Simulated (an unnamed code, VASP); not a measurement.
**One calculation of MgSe, two programs**

Contents of INCAR:

```
  ALGO = Normal
  EDIFF = 1E-6
  ENCUT = 600
  GGA = PE
  GGA_COMPAT = F
  ISIF = 2
  ISMEAR = -1
  LASPH = T
  LCHARG = F
  LREAL = F
  LWAVE = F
  NBANDS = 11
  NELM = 120
  PREC = Accurate
  SIGMA = 0.02
```

Contents of KPOINTS:

```
k-points
0
Gamma
  8 8 8
```

The input POSCAR:

```
MgSe
1.0
    0.0000000000      2.9735414862      3.0330123159
    2.9735414862      0.0000000000      3.0330123159
    2.9735414862      2.9735414862      0.0000000000
Mg Se
1 1
Direct
    0.0000000000      0.0000000000      0.0000000000
    0.2500000000      0.2500000000      0.2500000000
```

Input for the unnamed code:

```yaml
crystal:
  lattice:
    - [0.0, 2.9735414862, 3.0330123159]
    - [2.9735414862, 0.0, 3.0330123159]
    - [2.9735414862, 2.9735414862, 0.0]
  atoms:
    - { symbol: Mg, position: [0.0, 0.0, 0.0] }
    - { symbol: Se, position: [0.25, 0.25, 0.25] }
kpoints:
  mp_grid: { grid: [8, 8, 8] }
  band_path:
    path:
      - [0.0, 0.0, 0.0]
      - [-0.5, -0.5, 0.0]
      - [-0.375, -0.375, 0.25]
      - [-0.375, 0.0, 0.375]
      - [0.0, 0.0, 0.5]
      - [-0.5, -0.25, 0.25]
    npoints: 1
hamiltonian:
  xc: pbe
scf:
  occupations: { method: fermi_dirac, width: 0.02 }
  n_extra_bands: 4
output:
  forces: true
  stress: true
  eigenvalues: true
```

Change from the starting cell: uniaxial_z strain +2.0%.

Alike in both runs: task single point; functional PBE; k mesh 8 × 8 × 8; occupations fermi-dirac, width 0.02 eV; no spin polarisation.

```csv
,VASP,unnamed code
version,VASP 6.6.1,unnamed code
potentials or method,"VASP PAW PBE potentials, release 64 (Mg, Se)","plane waves, PAW"
plane-wave cutoff (eV),600,420
valence electrons in the cell,8,26
```

The unnamed code gave:

- gap on the k mesh at the Fermi level (eV): 2.54
- pressure (GPa): 0.2
- traceless stress, the component that is largest in VASP (GPa): -0.26

**Question.** Which values does VASP return?

**Answer.** gap on the k mesh at the Fermi level (eV): 2.53; pressure (GPa): 0.1; traceless stress, the component that is largest in VASP (GPa): -0.26.

The functional is the same, so the differences come from potentials, cutoffs and numerics. VASP's potentials hold 8 valence electrons a cell and the unnamed code's 26, so a difference there can come from the potentials and not from the codes.

Cost of the runs:

|  | unnamed code | VASP |
| --- | --- | --- |
| wall time | 2.1 s | not given |
| run on | 2 threads | 1 core |
| processor | AMD EPYC 7R13 (Zen 3) | Intel Xeon 6975P-C (Granite Rapids) |
| launch command | `dft run input.yaml --threads 2 --pin off --max-ram 29491MiB --backend cpu --events-out ev --progress --plain --runs-dir out` | `mpirun -np 1 vasp_std > vasp.out` |

Each run was timed once on a shared host, so it is rough. A run may also have computed things that aren't shown. The unnamed code was a development build. These times show the scale of the cost.
